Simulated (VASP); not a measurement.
A run of VASP 6.6.1:

INCAR

```
SYSTEM = HfN
  PREC = Accurate
  ENCUT = 600
  EDIFF = 1E-6
  ISMEAR = 0
  SIGMA = 0.1
  LREAL = .False.
  LASPH = .True.
  NELM = 120
  ALGO = Normal
  ISIF = 2
  LWAVE = .False.
  LCHARG = .False.
  NBANDS = 14
  GGA_COMPAT = .False.
```

File KPOINTS:

```
Automatic mesh
0
Gamma
  16 16 16
  0 0 0
```

POSCAR

```
HfN
1.0
    0.0000000000      2.1649724774      2.1649724774
    2.1649724774      0.0000000000      2.1649724774
    2.1649724774      2.1649724774      0.0000000000
Hf N
1 1
Direct
    0.0000000000      0.0000000000      0.0000000000
    0.5000000000      0.5000000000      0.5000000000
```

Potentials or basis: VASP PAW LDA potentials, release 64 (Hf_pv, N).

Command:

```sh
$ cat potpaw_LDA.64/Hf_pv/POTCAR potpaw_LDA.64/N/POTCAR > POTCAR
$ mpirun -np 1 vasp_std > vasp.out
```

Hardware: 1 thread of Intel Xeon 8481C, on a shared host.

Q: How long does it take, and how much memory?

A: Run time: 36 s on 1 thread of Intel Xeon 8481C, on a shared host, peak memory 0.17 GiB. Counts: scf iterations 12, k points 145.
